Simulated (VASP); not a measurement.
Input of a VASP 6.6.1 run:

The input INCAR:

```
PREC = Accurate
ENCUT = 420
EDIFF = 1E-6
ISMEAR = -1
SIGMA = 0.01
LREAL = Auto
LASPH = T
NELM = 120
ALGO = Normal
ISIF = 2
LWAVE = F
LCHARG = T
LELF = T
LVHAR = T
NELECT = 128.0
NBANDS = 85
GGA_COMPAT = F
```

KPOINTS

```
Automatic mesh
0
Gamma
  1 1 1
  0.25 0.25 0.25
```

Contents of POSCAR:

```
B15As16H
1.0
   -4.8093417967      4.8093417967     -4.8093417967
    4.8093417967      4.8093417967      4.8093417967
    4.8093417967     -4.8093417967     -4.8093417967
B As H
15 16 1
Direct
    0.0020013947     -0.0000638871      0.7510161587
   -0.0040069772      0.2470842067      0.4983448298
    0.0021539371      0.4997255301      0.2513980660
    0.0028031225      0.7462651101     -0.0023729451
    0.2493766855     -0.0056729881      0.4985852704
    0.2487645516      0.2468054315      0.2452323040
    0.2549692262      0.5002764110      0.0054714212
    0.2553728330      0.7544970496      0.7518717933
    0.5018602631      0.0002699085      0.2515008137
    0.5024399427      0.2531494591      0.0056269567
    0.5023333537      0.7543516128      0.5044865016
    0.7482551017      0.0008195630     -0.0022433357
    0.7564255480      0.2531724947      0.7517160590
    0.7563963780      0.5004102754      0.5044438001
    0.7482850966      0.7461097298      0.2520338107
   -0.0010695922     -0.0030514937     -0.0027578828
    0.0034170351      0.2498481442      0.7531554122
    0.0036421297      0.5020701026      0.5014055970
   -0.0007606542      0.7461966326      0.2485267979
    0.2520422425      0.0015506583      0.7533160197
    0.2315799912      0.2296706622      0.4809313872
    0.2520593066      0.5018472449      0.2527806844
    0.2536208043      0.7503192566      0.0016827063
    0.5040712322      0.0014908794      0.5013352712
    0.5038492441      0.2501078062      0.2528588782
    0.5012093153      0.4992141519     -0.0033650062
    0.5013519016      0.7453832385      0.7506509509
    0.7480332980     -0.0030761387      0.2484524144
    0.7523284319      0.2515086060      0.0015934593
    0.7474490949      0.4992900876      0.7506502051
    0.7521769480      0.7502134987      0.5027786723
    0.4130136688      0.4118551036      0.6614966005
```

Potentials or basis: VASP PAW LDA potentials, release 64 (B, As, H).

Run with:

```sh
$ cat potpaw_LDA.64/B/POTCAR potpaw_LDA.64/As/POTCAR potpaw_LDA.64/H/POTCAR > POTCAR
$ mpirun -np 1 vasp_std > vasp.out
```

Question: Estimate the largest force.

Answer: 0.251 eV/Å.

Forces on the atoms (eV/Å):
```
B   -0.003  0.000  0.008
B   -0.040 -0.007 -0.004
B    0.004  0.002  0.005
B    0.020 -0.003  0.005
B   -0.007 -0.019  0.041
B   -0.004 -0.019  0.002
B    0.008 -0.003 -0.013
B    0.001 -0.017  0.013
B   -0.015 -0.015  0.001
B    0.004 -0.012 -0.005
B   -0.017  0.005  0.000
B   -0.020 -0.002 -0.020
B   -0.007 -0.014 -0.006
B    0.003 -0.001  0.005
B    0.004  0.018  0.009
As  -0.005  0.037  0.005
As   0.005  0.001  0.001
As  -0.005 -0.011  0.017
As  -0.017 -0.008 -0.039
As  -0.008 -0.004  0.000
As  -0.135 -0.130  0.129
As   0.005 -0.006  0.020
As   0.018  0.000  0.002
As   0.004 -0.001  0.010
As  -0.021 -0.001 -0.007
As   0.046 -0.069 -0.052
As   0.059  0.056  0.074
As   0.048  0.004  0.022
As   0.012  0.006 -0.015
As  -0.078  0.053 -0.048
As  -0.002  0.015 -0.013
H    0.145  0.145 -0.144
```

Caveat: the k points lie up to 0.92 Å⁻¹ apart, too coarse for converged energies, forces and pressures; the cell carries a net charge on a neutralising background, which shifts energy and pressure.

Timing: the LDA single point behind this (32 atoms in its input) needed 51 s of wall time on one MPI rank of Intel Xeon 8259CL. The host was shared with other jobs, which can slow a run.
